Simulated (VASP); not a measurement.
Set up this calculation in VASP 6.6.1, as the native input.

- Task: single point
- Functional: PBE
- Potentials or basis: VASP PAW PBE potentials, release 64 (Al, H)
- Cutoff: 500 eV
- k mesh: 4 × 4 × 4
- Occupations: gaussian, width 0.1 eV
- Spin: no spin polarisation
- Dipole correction: no
- Further INCAR settings: ALGO = Normal; EDIFF = 1e-06; NBANDS = 26

The structure of AlH3 lies in POSCAR:

```
AlH3
1.0
    5.5304131000      0.0000000000      0.0000000000
    0.0000000000      5.5304131000      0.0000000000
    0.0000000000      0.0000000000      5.5304131000
Al H
4 12
Direct
    0.8750000000      0.1250000000      0.6250000000
    0.3750000000      0.3750000000      0.3750000000
    0.1250000000      0.6250000000      0.8750000000
    0.6250000000      0.8750000000      0.1250000000
    0.6250000000      0.2960540000      0.5460540000
    0.1250000000      0.2039460000      0.4539460000
    0.0460540000      0.8750000000      0.7039460000
    0.9539460000      0.3750000000      0.7960540000
    0.7960540000      0.9539460000      0.3750000000
    0.7039460000      0.0460540000      0.8750000000
    0.2039460000      0.4539460000      0.1250000000
    0.2960540000      0.5460540000      0.6250000000
    0.4539460000      0.1250000000      0.2039460000
    0.5460540000      0.6250000000      0.2960540000
    0.8750000000      0.7039460000      0.0460540000
    0.3750000000      0.7960540000      0.9539460000
```

The cell was generated, and may not be a known phase.

These files were run (other wordings do the same):

INCAR

```
SYSTEM = AlH3
  ALGO = Normal
  EDIFF = 1E-6
  ENCUT = 500
  GGA = PE
  GGA_COMPAT = .FALSE.
  ISIF = 2
  ISMEAR = 0
  LASPH = .TRUE.
  LCHARG = .FALSE.
  LREAL = .FALSE.
  LWAVE = .FALSE.
  NBANDS = 26
  NELM = 120
  PREC = Accurate
  SIGMA = 0.1
```

KPOINTS

```
k-points
0
G
  4 4 4
  0 0 0
```

Potentials or basis: VASP PAW PBE potentials, release 64 (Al, H).

The run is started by

```console
$ cat potpaw_PBE.64/Al/POTCAR potpaw_PBE.64/H/POTCAR > POTCAR
$ mpirun -np 1 vasp_std > vasp.out
```

Results of the run:

```json
{"Pressure": "-0.2 GPa", "Largest force": "0.013 eV/Å", "Band gap on the k mesh": "3.48 eV (least direct gap 3.51 eV)"}
```

It took 54 s on 1 thread of Intel(R) Xeon(R) Processor (Emerald Rapids), on a shared host, peak memory 0.24 GiB.
